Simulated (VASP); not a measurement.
# Ge (Fd-3m) in VASP: single point with LDA

Aim: the single point of Ge with LDA.

Program: VASP 6.6.1. These are calculated values, not measurements. Logs are shortened: lines on timing, memory, paths and dates and some standing lists are left out, and cuts for length are marked.

### 1 The cell of the first run

The structure is cubic, space group Fd-3m (No. 227). Conventional cell: a = 5.503 Å, b = 5.503 Å, c = 5.503 Å, α = 90.00°, β = 90.00°, γ = 90.00°. Ge (site symmetry -43m) has 4 Ge at 2.38 Å within 3.1 Å.

### 2 Single point, LDA

The input, INCAR:

```
  PREC = Accurate
  ENCUT = 500
  EDIFF = 1E-6
  ISMEAR = 0
  SIGMA = 0.01
  LREAL = False
  LASPH = True
  NELM = 120
  ALGO = Normal
  ISIF = 2
  LWAVE = False
  LCHARG = False
  NBANDS = 21
  GGA_COMPAT = False
```

The input, KPOINTS:

```
regular mesh
0
Gamma
  6 6 6
```

The input, POSCAR:

```
Ge
1.0
    0.0000000000      2.7513662564      2.7513662564
    2.7513662564      0.0000000000      2.7513662564
    2.7513662564      2.7513662564      0.0000000000
Ge
2
Direct
    0.0000000000      0.0000000000      0.0000000000
    0.2500000000      0.2500000000      0.2500000000
```

Potentials or basis: VASP PAW LDA potentials, release 64 (Ge_d).

On the command line:

```
cat potpaw_LDA.64/Ge_d/POTCAR > POTCAR
mpirun -np 1 vasp_std > vasp.out
```

OUTCAR:

```text
PREC = Accurate
   ENCUT = 500
   EDIFF = 1E-6
   ISMEAR = 0
   LREAL = False
   LASPH = True
   NELM = 120
   ISIF = 2

 ion  position               nearest neighbor table
   1  0.000  0.000  0.000-   2 2.38   2 2.38   2 2.38   2 2.38
   2  0.250  0.250  0.250-   1 2.38   1 2.38   1 2.38   1 2.38

  LATTYP: Found a face centered cubic cell.
 ALAT       =     5.5027325128

  Lattice vectors:

 A1 = (   0.0000000000,   2.7513662564,   2.7513662564)
 A2 = (   2.7513662564,   0.0000000000,   2.7513662564)
 A3 = (   2.7513662564,   2.7513662564,   0.0000000000)

Analysis of symmetry for initial positions (statically):
=====================================================================
 Subroutine PRICEL returns:
 Original cell was already a primitive cell.

 Routine SETGRP: Setting up the symmetry group for a
 face centered cubic supercell.

 Subroutine GETGRP returns: Found 48 space group operations
 (whereof 24 operations were pure point group operations)
 out of a pool of 48 trial point group operations.

The static configuration has the point symmetry T_d .
 The point group associated with its full space group is O_h .

Analysis of symmetry for dynamics (positions and initial velocities):
=====================================================================
 Subroutine PRICEL returns:
 Original cell was already a primitive cell.

 Routine SETGRP: Setting up the symmetry group for a
 face centered cubic supercell.

 Subroutine GETGRP returns: Found 48 space group operations
 (whereof 24 operations were pure point group operations)
 out of a pool of 48 trial point group operations.

The dynamic configuration has the point symmetry T_d .
 The point group associated with its full space group is O_h .

 Subroutine INISYM returns: Found 48 space group operations
 (whereof 24 operations are pure point group operations),
 and found     1 'primitive' translations

----------------------------------------------------------------------------------------

                                     Primitive cell

  volume of cell :      41.6558

  direct lattice vectors                    reciprocal lattice vectors
     0.000000000  2.751366256  2.751366256    -0.181727896  0.181727896  0.181727896
     2.751366256  0.000000000  2.751366256     0.181727896 -0.181727896  0.181727896
     2.751366256  2.751366256  0.000000000     0.181727896  0.181727896 -0.181727896

  length of vectors
     3.891019475  3.891019475  3.891019475     0.314761948  0.314761948  0.314761948

  position of ions in fractional coordinates (direct lattice)
     0.000000000  0.000000000  0.000000000
     0.250000000  0.250000000  0.250000000

  ion indices of the primitive-cell ions
   primitive index   ion index
                 1           1
                 2           2

----------------------------------------------------------------------------------------

 KPOINTS: regular mesh

Automatic generation of k-mesh.
 Grid dimensions read from file:
 generate k-points for:    6    6    6

 Generating k-lattice:

  Cartesian coordinates                     Fractional coordinates (reciprocal lattice)
    -0.030287983  0.030287983  0.030287983     0.166666667  0.000000000  0.000000000
     0.030287983 -0.030287983  0.030287983     0.000000000  0.166666667  0.000000000
     0.030287983  0.030287983 -0.030287983     0.000000000  0.000000000  0.166666667

  Length of vectors
     0.052460325  0.052460325  0.052460325

  Shift w.r.t. Gamma in fractional coordinates (k-lattice)
     0.000000000  0.000000000  0.000000000

 Subroutine IBZKPT returns following result:
 ===========================================

 Found     16 irreducible k-points:

 Following reciprocal coordinates:
            Coordinates               Weight
  0.000000  0.000000  0.000000      1.000000
  0.166667  0.000000  0.000000      8.000000
  0.333333  0.000000  0.000000      8.000000
  0.500000  0.000000  0.000000      4.000000
  0.166667  0.166667  0.000000      6.000000
  0.333333  0.166667  0.000000     24.000000
[... 8 lines left out ...]
 -0.333333  0.333333  0.166667     24.000000
 -0.333333  0.500000  0.166667     12.000000
   k-points           NKPTS =     16   k-points in BZ     NKDIM =     16   number of bands    NBANDS=     21
   number of dos      NEDOS =    301   number of ions     NIONS =      2
   total plane-waves  NPLWV =  21952
   dimension x,y,z NGX =    28 NGY =   28 NGZ =   28
   dimension x,y,z NGXF=    56 NGYF=   56 NGZF=   56
   ions per type =               2
   NGX,Y,Z   is equivalent  to a cutoff of  11.96, 11.96, 11.96 a.u.
   NGXF,Y,Z  is equivalent  to a cutoff of  23.93, 23.93, 23.93 a.u.
 SYSTEM =  unknown system
   PREC   = accura    normal or accurate (medium, high low for compatibility)
   ISTART =      0    job   : 0-new  1-cont  2-samecut
   ICHARG =      2    charge: 1-file 2-atom 10-const
   ISPIN  =      1    spin polarized calculation?
   LNONCOLLINEAR =      F non collinear calculations
   LSORBIT =      F    spin-orbit coupling
   LASPH  =      T    aspherical Exc in radial PAW
   ENCUT  =  500.0 eV  36.75 Ry    6.06 a.u.   7.09  7.09  7.09*2*pi/ulx,y,z
   NELM   =    120;   NELMIN=  2; NELMDL= -5     # of ELM steps
   EDIFF  = 0.1E-05   stopping-criterion for ELM
   LREAL  =      F    real-space projection
   EDIFFG = 0.1E-04   stopping-criterion for IOM
   NSW    =      0    number of steps for IOM
   IBRION =     -1    ionic relax: 0-MD 1-quasi-New 2-CG
   NFREE  =      0    steps in history (QN), initial steepest desc. (CG)
   ISIF   =      2    stress and relaxation
   ISYM   =      2    0-nonsym 1-usesym 2-fastsym
   POTIM  = 0.5000    time-step for ionic-motion
   TEBEG  =    0.0;   TEEND  =   0.0 temperature during run
   PSTRESS=    0.0 pullay stress
   NELECT =      28.0000    total number of electrons
   NUPDOWN=      -1.0000    fix difference up-down
   EMIN   =  10.00;   EMAX   =-10.00  energy-range for DOS
   EFERMI =   0.00;   METHOD = LEGACY
   ISMEAR =     0;   SIGMA  =   0.01  broadening in eV -4-tet -1-fermi 0-gaus
   EFERMI_NEDOS =   21; number of points for ismear=-14 and -15
   IALGO  =     38    algorithm
   IMIX   =      4    mixing-type and parameters
     AMIX     =   0.40;   BMIX     =  1.00
     AMIX_MAG =   1.60;   BMIX_MAG =  1.00
  volume/ion in A,a.u.               =      20.83       140.55
  Fermi-wavevector in a.u.,A,eV,Ry     =   1.434066  2.709992 27.980993  2.056545
  Thomas-Fermi vector in A             =   2.553515
   LORBIT       =      0    0 simple, 1 ext, 2 COOP (PROOUT), +10 PAW based schemes
   GGA     = CA    functional components
   LHFCALC =     F    Hartree Fock is set to
   AEXX    =    0.0000 exact exchange contribution
   IVDW    =     0    specifies the selected vdW correction
   LEPSILON=     F    determine dielectric tensor
   LRPA    =     F    only Hartree local field effects (RPA)
 non-spin polarized calculation
 Gauss-broadening in eV      SIGMA  =   0.01
  energy-cutoff  :      500.00
  volume of cell :       41.66
 maximum number of plane-waves:      1067
   NGX = 15   NGY = 15   NGZ = 15

 number of electron      28.0000018 magnetization

 Free energy of the ion-electron system (eV)
  ---------------------------------------------------
  ext. energy  EPLUGINS =         0.00000000
  ---------------------------------------------------
  free energy    TOTEN  =       -10.29907367 eV

  energy without entropy =      -10.29907367  energy(sigma->0) =      -10.29907367

 E-fermi :   5.7227     XC(G=0): -10.6837

 val. band max:        5.5846595689   @ k =   0.0000   0.0000   0.0000
 cond. band min:       5.9160226840   @ k =   0.5000   0.0000   0.0000
 fundamental gap:      0.3313631150
 Fermi energy:         5.7227035009

 k-point     1 :       0.0000    0.0000    0.0000
  band No.  band energies     occupation
      1     -19.4934      2.00000
      2     -19.4934      2.00000
      3     -19.4934      2.00000
      4     -19.4501      2.00000
      5     -19.4501      2.00000
      6     -19.1896      2.00000
[... 13 lines left out ...]
     20      15.3603      0.00000
     21      15.3603      0.00000

 k-point     2 :       0.1667    0.0000    0.0000
  band No.  band energies     occupation
      1     -19.5084      2.00000
      2     -19.5084      2.00000
      3     -19.4882      2.00000
      4     -19.4279      2.00000
      5     -19.4279      2.00000
      6     -19.2084      2.00000
[... 13 lines left out ...]
     20      14.0557      0.00000
     21      14.0557      0.00000

 k-point     3 :       0.3333    0.0000    0.0000
  band No.  band energies     occupation
      1     -19.5206      2.00000
      2     -19.5206      2.00000
      3     -19.4777      2.00000
      4     -19.4044      2.00000
      5     -19.4044      2.00000
      6     -19.2248      2.00000
[... 13 lines left out ...]
     20      14.7666      0.00000
     21      14.7666      0.00000

 k-point     4 :       0.5000    0.0000    0.0000
  band No.  band energies     occupation
      1     -19.5232      2.00000
      2     -19.5232      2.00000
      3     -19.4724      2.00000
      4     -19.3981      2.00000
      5     -19.3981      2.00000
      6     -19.2280      2.00000
[... 13 lines left out ...]
     20      17.2034      0.00000
     21      17.2034      0.00000

 k-point     5 :       0.1667    0.1667    0.0000
  band No.  band energies     occupation
      1     -19.5059      2.00000
      2     -19.5049      2.00000
      3     -19.5049      2.00000
      4     -19.4302      2.00000
      5     -19.4025      2.00000
      6     -19.2519      2.00000
[... 13 lines left out ...]
     20      14.1430      0.00000
     21      15.8540      0.00000
[... 190 lines left out ...]
     20      17.8866      0.00000
     21      18.8926      0.00000

 k-point    14 :       0.5000    0.3333    0.1667
  band No.  band energies     occupation
      1     -19.5417      2.00000
      2     -19.5384      2.00000
      3     -19.4463      2.00000
      4     -19.3788      2.00000
      5     -19.3353      2.00000
      6     -19.3173      2.00000
[... 13 lines left out ...]
     20      15.8864      0.00000
     21      18.4968      0.00000

 k-point    15 :      -0.3333    0.3333    0.1667
  band No.  band energies     occupation
      1     -19.5544      2.00000
      2     -19.5416      2.00000
      3     -19.4192      2.00000
      4     -19.3565      2.00000
      5     -19.3275      2.00000
      6     -19.3188      2.00000
[... 13 lines left out ...]
     20      17.8567      0.00000
     21      18.0590      0.00000

 k-point    16 :      -0.3333    0.5000    0.1667
  band No.  band energies     occupation
      1     -19.5486      2.00000
      2     -19.5486      2.00000
      3     -19.3946      2.00000
      4     -19.3946      2.00000
      5     -19.3103      2.00000
      6     -19.3103      2.00000
[... 13 lines left out ...]
     20      17.2056      0.00000
     21      19.0882      0.00000

------------------------ aborting loop because EDIFF is reached ----------------------------------------

  FORCE on cell =-STRESS in cart. coord.  units (eV):
  Direction    XX          YY          ZZ          XY          YZ          ZX
  --------------------------------------------------------------------------------------
  -------------------------------------------------------------------------------------
  Total        1.4232034      1.4232034      1.4232034      0.0000000      0.0000000      0.0000000
  in kB       54.7396921     54.7396921     54.7396921      0.0000000      0.0000000      0.0000000
  external PRESSURE =      54.7396921 kB  Pullay stress =       0.0000000 kB

 VOLUME and BASIS-vectors are now :
 -----------------------------------------------------------------------------
  energy-cutoff  :      500.00
  volume of cell :       41.66
      direct lattice vectors                 reciprocal lattice vectors
     0.000000000  2.751366256  2.751366256    -0.181727896  0.181727896  0.181727896
     2.751366256  0.000000000  2.751366256     0.181727896 -0.181727896  0.181727896
     2.751366256  2.751366256  0.000000000     0.181727896  0.181727896 -0.181727896

 POSITION                                       TOTAL-FORCE (eV/Angst)
 -----------------------------------------------------------------------------------
      0.00000      0.00000      0.00000        -0.000000     -0.000000      0.000000
      1.37568      1.37568      1.37568         0.000000      0.000000     -0.000000
 -----------------------------------------------------------------------------------
    total drift:                                0.000000      0.000000      0.000000

  FREE ENERGIE OF THE ION-ELECTRON SYSTEM (eV)
  ---------------------------------------------------
  free  energy   TOTEN  =       -10.2990736679 eV

  energy  without entropy=      -10.2990736679  energy(sigma->0) =      -10.29907367
```

It took 7.8 s on 1 thread of Intel Xeon 8481C, shared host; peak memory 0.14 GiB.

Results:

- Free energy: -10.2991 eV
- Pressure: 5.5 GPa
- Band gap on the k mesh: 0.33 eV (least direct gap 0.64 eV)

Caveat: the cell stands under pressure. A k mesh can miss the band edges.
